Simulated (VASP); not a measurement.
# Ru (Im-3m) in VASP: single point with PBE

Aim: the single point of Ru with PBE.

Program: VASP 6.6.1. These are calculated values, not measurements. Logs are shortened: lines on timing, memory, paths and dates and some standing lists are left out, and cuts for length are marked.

## 1. The cell of the first run

It takes space group Im-3m (No. 229, cubic). The conventional cell has a = 3.053 Å, b = 3.053 Å, c = 3.053 Å, α = 90.00°, β = 90.00°, γ = 90.00°. Within 3.5 Å of Ru (site symmetry m-3m) lie 14 Ru at 2.64 to 3.05 Å.

This isn't the form of Ru at room conditions, which is hcp.

## 2. Single point, PBE

File POSCAR:

```
Ru
1.0
   -1.5266858801      1.5266858801      1.5266858801
    1.5266858801     -1.5266858801      1.5266858801
    1.5266858801      1.5266858801     -1.5266858801
Ru
1
Direct
    0.0000000000      0.0000000000      0.0000000000
```

File INCAR.step1:

```
PREC = Accurate
ENCUT = 400
EDIFF = 1E-6
ISMEAR = 0
SIGMA = 0.1
LREAL = False
LASPH = True
NELM = 120
ALGO = Normal
ISIF = 2
LWAVE = False
LCHARG = True
LMAXMIX = 4
GGA = PE
NBANDS = 13
GGA_COMPAT = False
NEDOS = 2001
LORBIT = 11
```

File KPOINTS.step1:

```
regular mesh
0
Gamma
  20 20 20
```

File INCAR.step2:

```
PREC = Accurate
ENCUT = 400
EDIFF = 1E-6
ISMEAR = -5
SIGMA = 0.1
LREAL = False
LASPH = True
NELM = 120
ALGO = Normal
ISIF = 2
LWAVE = False
LCHARG = False
LMAXMIX = 4
GGA = PE
LORBIT = 11
NBANDS = 13
NEDOS = 2001
ICHARG = 11
GGA_COMPAT = False
```

File KPOINTS.step2:

```
regular mesh
0
Gamma
  30 30 30
```

Potentials or basis: VASP PAW PBE potentials, release 64 (Ru_pv).

The run is started by

```
$ cat potpaw_PBE.64/Ru_pv/POTCAR > POTCAR
$ cp INCAR.step1 INCAR
$ cp KPOINTS.step1 KPOINTS
$ mpirun -np 1 vasp_std > vasp.out
$ cp INCAR.step2 INCAR
$ cp KPOINTS.step2 KPOINTS
$ mpirun -np 1 vasp_std > vasp.out
```

OUTCAR:

```text
PREC = Accurate
   ENCUT = 400
   EDIFF = 1E-6
   ISMEAR = -5
   LREAL = False
   LASPH = True
   NELM = 120
   ISIF = 2
   GGA = PE
   LORBIT = 11
   ICHARG = 11

 ion  position               nearest neighbor table
   1  0.000  0.000  0.000-

  LATTYP: Found a body centered cubic cell.
 ALAT       =     3.0533717602

  Lattice vectors:

 A1 = (  -1.5266858801,   1.5266858801,   1.5266858801)
 A2 = (   1.5266858801,  -1.5266858801,   1.5266858801)
 A3 = (   1.5266858801,   1.5266858801,  -1.5266858801)

Analysis of symmetry for initial positions (statically):
=====================================================================
 Subroutine PRICEL returns:
 Original cell was already a primitive cell.

 Routine SETGRP: Setting up the symmetry group for a
 body centered cubic supercell.

 Subroutine GETGRP returns: Found 48 space group operations
 (whereof 48 operations were pure point group operations)
 out of a pool of 48 trial point group operations.

The static configuration has the point symmetry O_h .

Analysis of symmetry for dynamics (positions and initial velocities):
=====================================================================
 Subroutine PRICEL returns:
 Original cell was already a primitive cell.

 Routine SETGRP: Setting up the symmetry group for a
 body centered cubic supercell.

 Subroutine GETGRP returns: Found 48 space group operations
 (whereof 48 operations were pure point group operations)
 out of a pool of 48 trial point group operations.

The dynamic configuration has the point symmetry O_h .

 Subroutine INISYM returns: Found 48 space group operations
 (whereof 48 operations are pure point group operations),
 and found     1 'primitive' translations

----------------------------------------------------------------------------------------

                                     Primitive cell

  volume of cell :      14.2334

  direct lattice vectors                    reciprocal lattice vectors
    -1.526685880  1.526685880  1.526685880     0.000000000  0.327506795  0.327506795
     1.526685880 -1.526685880  1.526685880     0.327506795  0.000000000  0.327506795
     1.526685880  1.526685880 -1.526685880     0.327506795  0.327506795  0.000000000

  length of vectors
     2.644297512  2.644297512  2.644297512     0.463164552  0.463164552  0.463164552

  position of ions in fractional coordinates (direct lattice)
     0.000000000  0.000000000  0.000000000

  ion indices of the primitive-cell ions
   primitive index   ion index
                 1           1

----------------------------------------------------------------------------------------
[... 88 lines left out ...]
   EFERMI_NEDOS =   21; number of points for ismear=-14 and -15
   IALGO  =     38    algorithm
   IMIX   =      4    mixing-type and parameters
     AMIX     =   0.40;   BMIX     =  1.00
     AMIX_MAG =   1.60;   BMIX_MAG =  1.00
  volume/ion in A,a.u.               =      14.23        96.05
  Fermi-wavevector in a.u.,A,eV,Ry     =   1.628100  3.076663 36.065107  2.650711
  Thomas-Fermi vector in A             =   2.720787
   LORBIT       =     11    0 simple, 1 ext, 2 COOP (PROOUT), +10 PAW based schemes
   GGA     = PE    functional components
   LHFCALC =     F    Hartree Fock is set to
   AEXX    =    0.0000 exact exchange contribution
   IVDW    =     0    specifies the selected vdW correction
   LEPSILON=     F    determine dielectric tensor
   LRPA    =     F    only Hartree local field effects (RPA)
 non-spin polarized calculation
 Fermi weights with tetrahedron method with Bloechl corrections
  energy-cutoff  :      400.00
  volume of cell :       14.23
 maximum number of plane-waves:       268
 NGX is ok and might be reduce to    18

 number of electron      14.0000008 magnetization

 Free energy of the ion-electron system (eV)
  ---------------------------------------------------
  ext. energy  EPLUGINS =         0.00000000
  ---------------------------------------------------
  free energy    TOTEN  =        -8.60670805 eV

  energy without entropy =       -8.60670805  energy(sigma->0) =       -8.60670805

 E-fermi :  12.1510     XC(G=0): -13.8172

 val. band max:       12.1955158192   @ k =  -0.4000   0.4000   0.3667
 cond. band min:      12.1026016063   @ k =  -0.3000   0.3000   0.3000
 fundamental gap:     -0.0929142129
 Fermi energy:        12.1510156907

 k-point     1 :       0.0000    0.0000    0.0000
  band No.  band energies     occupation
      1     -30.4008      2.00000
      2     -30.4008      2.00000
      3     -30.4008      2.00000
      4       4.2894      2.00000
      5       9.4265      2.00000
      6       9.4265      2.00000
      7       9.4265      2.00000
      8      12.0653      2.00000
      9      12.0653      2.00000
     10      22.7312      0.00000
     11      29.2870      0.00000
     12      29.2870      0.00000
     13      29.2870      0.00000
[... 354 lines left out ...]
  band No.  band energies     occupation
      1     -30.9725      2.00000
      2     -30.5879      2.00000
      3     -30.4071      2.00000
      4       6.4272      2.00000
      5       8.3383      2.00000
      6       9.7735      2.00000
      7      11.6612      2.00000
      8      12.1312      1.14927
      9      12.2800      0.00000
     10      22.7301      0.00000
     11      27.4319      0.00000
     12      28.0676      0.00000
     13      33.6835      0.00000

 [... further k-points ...]

------------------------ aborting loop because EDIFF is reached ----------------------------------------

  FORCE on cell =-STRESS in cart. coord.  units (eV):
  Direction    XX          YY          ZZ          XY          YZ          ZX
  --------------------------------------------------------------------------------------
  -------------------------------------------------------------------------------------
  Total       -0.1323421     -0.1323421     -0.1323421     -0.0000000     -0.0000000      0.0000000
  in kB      -14.8970227    -14.8970227    -14.8970227     -0.0000000     -0.0000000      0.0000000
  external PRESSURE =     -14.8970227 kB  Pullay stress =       0.0000000 kB

 VOLUME and BASIS-vectors are now :
 -----------------------------------------------------------------------------
  energy-cutoff  :      400.00
  volume of cell :       14.23
      direct lattice vectors                 reciprocal lattice vectors
    -1.526685880  1.526685880  1.526685880     0.000000000  0.327506795  0.327506795
     1.526685880 -1.526685880  1.526685880     0.327506795  0.000000000  0.327506795
     1.526685880  1.526685880 -1.526685880     0.327506795  0.327506795  0.000000000

 POSITION                                       TOTAL-FORCE (eV/Angst)
 -----------------------------------------------------------------------------------
      0.00000      0.00000      0.00000         0.000000      0.000000      0.000000
 -----------------------------------------------------------------------------------
    total drift:                                0.000000      0.000000     -0.000000

  FREE ENERGIE OF THE ION-ELECTRON SYSTEM (eV)
  ---------------------------------------------------
  free  energy   TOTEN  =        -8.6067080542 eV

  energy  without entropy=       -8.6067080542  energy(sigma->0) =       -8.60670805

 total charge

# of ion       s       p       d       tot
------------------------------------------
    1        0.381   6.274   5.929  12.584
```

OUTCAR.step1:

```text
PREC = Accurate
   ENCUT = 400
   EDIFF = 1E-6
   ISMEAR = 0
   LREAL = False
   LASPH = True
   NELM = 120
[... 603 lines left out ...]
      0.00000      0.00000      0.00000        -0.000000     -0.000000      0.000000
 -----------------------------------------------------------------------------------
    total drift:                                0.000000      0.000000      0.000000

  FREE ENERGIE OF THE ION-ELECTRON SYSTEM (eV)
  ---------------------------------------------------
  free  energy   TOTEN  =        -8.6089951900 eV

  energy  without entropy=       -8.5981320646  energy(sigma->0) =       -8.60356363

 total charge

# of ion       s       p       d       tot
------------------------------------------
    1        0.381   6.273   5.930  12.585
```

OSZICAR.step1:

```text
N       E                     dE             d eps       ncg     rms          rms(c)
DAV:   1     0.886508545585E+02    0.88651E+02   -0.72991E+03  6785   0.935E+02
DAV:   2    -0.821252015996E+01   -0.96863E+02   -0.93335E+02  7346   0.288E+02
DAV:   3    -0.921632968213E+01   -0.10038E+01   -0.10003E+01  7511   0.324E+01
DAV:   4    -0.921925527639E+01   -0.29256E-02   -0.29256E-02  7176   0.189E+00
DAV:   5    -0.921927350025E+01   -0.18224E-04   -0.18225E-04  7566   0.134E-01    0.119E+01
DAV:   6    -0.864820857012E+01    0.57106E+00   -0.10063E+00  6886   0.126E+01    0.358E+00
DAV:   7    -0.861255990393E+01    0.35649E-01   -0.66348E-02  7476   0.298E+00    0.115E+00
DAV:   8    -0.860909290414E+01    0.34670E-02   -0.50868E-03  6806   0.942E-01    0.810E-02
DAV:   9    -0.860899250638E+01    0.10040E-03   -0.12404E-04  7176   0.150E-01    0.208E-02
DAV:  10    -0.860899499645E+01   -0.24901E-05   -0.36014E-06  7216   0.230E-02    0.212E-03
DAV:  11    -0.860899518999E+01   -0.19353E-06   -0.25774E-07  3603   0.663E-03
   1 F= -.86089952E+01 E0= -.86035636E+01  d E =-.108631E-01
```

Run time: 95 s. Hardware: 1 thread of Intel Xeon (Emerald Rapids), shared host; peak memory 0.26 GiB.

What came out:

* Valence electrons inside the program's atomic spheres: Ru 12.58

Levels at points of the mesh, in eV from the Fermi level:
| k point | band 5 | band 6 | band 7 | band 8 | band 9 | band 10 |
| --- | --- | --- | --- | --- | --- | --- |
| (0.00, 0.00, 0.00) | -2.72 | -2.72 | -2.72 | -0.09 | -0.09 | 10.58 |
| (0.50, 0.00, 0.00) | -4.43 | -0.11 | 0.35 | 1.18 | 2.35 | 9.99 |
| (0.50, 0.50, 0.50) | -6.08 | 1.76 | 1.76 | 1.76 | 9.22 | 9.22 |
